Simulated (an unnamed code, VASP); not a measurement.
Two plane-wave programs on KLiNb4O12

The input INCAR:

```
SYSTEM = KLiNb4O12
PREC = Accurate ; ENCUT = 750
EDIFF = 1E-6 ; ISMEAR = 0
SIGMA = 0.1 ; LREAL = .FALSE.
LASPH = .TRUE. ; NELM = 120
ALGO = Normal ; ISIF = 2
LWAVE = .FALSE. ; LCHARG = .FALSE.
GGA = PE ; NBANDS = 83
GGA_COMPAT = .FALSE.
```

KPOINTS

```
regular mesh
0
G
  6 6 6
  0 0 0
```

File POSCAR:

```
KLiNb4O12
1.0
    5.7548982129      0.0000000000      0.0000000000
    0.0000000000      5.7548982129      0.0000000000
    0.0000000000      0.0000000000      7.4211159993
K Li Nb O
1 1 4 12
Direct
    0.0000000000      0.0000000000      0.0000000000
    0.5000000000      0.5000000000      0.5000000000
    0.0000000000      0.5000000000      0.7491434363
    0.0000000000      0.5000000000      0.2508565637
    0.5000000000      0.0000000000      0.2508565637
    0.5000000000      0.0000000000      0.7491434363
    0.2556657350      0.2556657350      0.2590387994
    0.2556657350      0.2556657350      0.7409612006
    0.7443342650      0.7443342650      0.7409612006
    0.7443342650      0.7443342650      0.2590387994
    0.7443342650      0.2556657350      0.7409612006
    0.7443342650      0.2556657350      0.2590387994
    0.2556657350      0.7443342650      0.7409612006
    0.2556657350      0.7443342650      0.2590387994
    0.0000000000      0.5000000000      0.5000000000
    0.0000000000      0.5000000000      0.0000000000
    0.5000000000      0.0000000000      0.5000000000
    0.5000000000      0.0000000000      0.0000000000
```

Input for the unnamed code:

```yaml
crystal:
  lattice:
    - [5.7548982129, 0.0, 0.0]
    - [0.0, 5.7548982129, 0.0]
    - [0.0, 0.0, 7.4211159993]
  atoms:
    - { symbol: K, position: [0.0, 0.0, 0.0] }
    - { symbol: Li, position: [0.5, 0.5, 0.5] }
    - { symbol: Nb, position: [0.0, 0.5, 0.7491434363] }
    - { symbol: Nb, position: [0.0, 0.5, 0.2508565637] }
    - { symbol: Nb, position: [0.5, 0.0, 0.2508565637] }
    - { symbol: Nb, position: [0.5, 0.0, 0.7491434363] }
    - { symbol: O, position: [0.255665735, 0.255665735, 0.2590387994] }
    - { symbol: O, position: [0.255665735, 0.255665735, 0.7409612006] }
    - { symbol: O, position: [0.744334265, 0.744334265, 0.7409612006] }
    - { symbol: O, position: [0.744334265, 0.744334265, 0.2590387994] }
    - { symbol: O, position: [0.744334265, 0.255665735, 0.7409612006] }
    - { symbol: O, position: [0.744334265, 0.255665735, 0.2590387994] }
    - { symbol: O, position: [0.255665735, 0.744334265, 0.7409612006] }
    - { symbol: O, position: [0.255665735, 0.744334265, 0.2590387994] }
    - { symbol: O, position: [0.0, 0.5, 0.5] }
    - { symbol: O, position: [0.0, 0.5, 0.0] }
    - { symbol: O, position: [0.5, 0.0, 0.5] }
    - { symbol: O, position: [0.5, 0.0, 0.0] }
basis:
  ecutwfc: 420
kpoints:
  mp_grid: { grid: [6, 6, 6] }
hamiltonian:
  xc: pbe
scf:
  occupations: { method: gaussian, width: 0.1 }
output:
  forces: true
  stress: true
  eigenvalues: true
```

Alike in both runs: task single point; functional PBE; k mesh 6 × 6 × 6; occupations gaussian, width 0.1 eV; no spin polarisation.

|  | VASP | unnamed code |
| --- | --- | --- |
| version | VASP 6.6.1 | unnamed code |
| potentials or method | VASP PAW PBE potentials, release 64 (K_sv, Li_sv, Nb_sv, O) | scalar-relativistic, plane waves, PAW |
| plane-wave cutoff (eV) | 750 | 420 |
| valence electrons in the cell | 136 | 136 |

The unnamed code gave:

* gap on the k mesh at the Fermi level (eV): none
* pressure (GPa): 6.5
* traceless stress, the component that is largest in VASP (GPa): 26.95
* rms of the force components (eV/Å): 0.153

Question: Estimate VASP's values.

Answer: gap on the k mesh at the Fermi level (eV): none; pressure (GPa): 6.1; traceless stress, the component that is largest in VASP (GPa): 26.84; rms of the force components (eV/Å): 0.154.

Atom by atom the forces differ by 0.002 eV/Å (rms over components). A gap of «none» marks a metal or a gap that the smearing closes. With one functional, cell and mesh, what is left measures potentials, basis and numerics.
